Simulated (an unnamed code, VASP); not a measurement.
# HfN: VASP beside the unnamed code

File POSCAR:

```
HfN
1.0
    3.0499720507      0.0000000000      0.0000000000
   -1.5249860254      2.6413532767      0.0000000000
    0.0000000000      0.0000000000      5.5880023186
Hf N
2 2
Direct
    0.6666666667      0.3333333333      0.7500000000
    0.3333333333      0.6666666667      0.2500000000
    0.0000000000      0.0000000000      0.0000000000
    0.0000000000      0.0000000000      0.5000000000
```

INCAR.step1

```
SYSTEM = HfN
ALGO = Normal ; EDIFF = 1E-4
ENCUT = 520 ; GGA = PE
ISMEAR = 0 ; LASPH = .TRUE.
LCHARG = .FALSE. ; LREAL = .FALSE.
LWAVE = .TRUE. ; NBANDS = 23
NELM = 80 ; PREC = Accurate
SIGMA = 0.15
```

INCAR.step2

```
SYSTEM = HfN
ALGO = Normal ; EDIFF = 1E-6
ENCUT = 520 ; ISIF = 2
ISMEAR = 0 ; ISTART = 1
LASPH = .TRUE. ; LCHARG = .FALSE.
LMIXTAU = .TRUE. ; LREAL = .FALSE.
LWAVE = .FALSE. ; METAGGA = R2SCAN
NBANDS = 23 ; NELM = 80
PREC = Accurate ; SIGMA = 0.15
```

File KPOINTS:

```
k-points
0
G
  18 18 10
  0 0 0
```

Input for the unnamed code:

```yaml
crystal:
  lattice:
    - [3.0499720507, 0.0, 0.0]
    - [-1.5249860254, 2.6413532767, 0.0]
    - [0.0, 0.0, 5.5880023186]
  atoms:
    - { symbol: Hf, position: [0.6666666667, 0.3333333333, 0.75] }
    - { symbol: Hf, position: [0.3333333333, 0.6666666667, 0.25] }
    - { symbol: "N", position: [0.0, 0.0, 0.0] }
    - { symbol: "N", position: [0.0, 0.0, 0.5] }
basis:
  ecutwfc: 500
kpoints:
  mp_grid: { grid: [18, 18, 10] }
hamiltonian:
  xc: r2scan
scf:
  occupations: { method: gaussian, width: 0.15 }
output:
  forces: true
  stress: true
  eigenvalues: true
```

Change from the starting cell: strain -0.030 along x and y, +0.030 along z, atoms carried along.

Alike in both runs: task single point; functional r2SCAN; k mesh 18 × 18 × 10; occupations gaussian, width 0.15 eV; no spin polarisation.

```csv
,VASP,unnamed code
version,VASP 6.6.1,unnamed code
potentials or method,"VASP PAW PBE potentials, release 64 (Hf_pv, N)","scalar-relativistic, plane waves, PAW"
plane-wave cutoff (eV),520,500
valence electrons in the cell,30,62
```

VASP gave:

```
gap on the k mesh at the Fermi level (eV)                     : none
pressure (GPa)                                                : 6.7
traceless stress, the component that is largest in VASP (GPa) : -18.22
```

**Question.** What did the unnamed code give for the same quantities?

**Answer.** gap on the k mesh at the Fermi level (eV): none; pressure (GPa): 9.3; traceless stress, the component that is largest in VASP (GPa): -18.04.

VASP's potentials were made for PBE, not for r2SCAN. A gap of «none» marks a metal or a gap that the smearing closes. The functional is the same, so the differences come from potentials, cutoffs and numerics. VASP's potentials hold 30 valence electrons a cell and the unnamed code's 62, so a difference there can come from the potentials and not from the codes.

Spin-orbit coupling is off throughout.

Time and hardware:

- unnamed code: 14 s of wall time on 2 threads of a virtual AMD Turin (Zen 5), started by `dft run input.yaml --threads 2 --pin off --max-ram 5120MiB --backend cpu --events-out ev --progress --plain --runs-dir out`.

Each time is that of a single run on a host shared with other jobs, which can slow it. A time includes anything else that the run computed. The unnamed code was a development build.
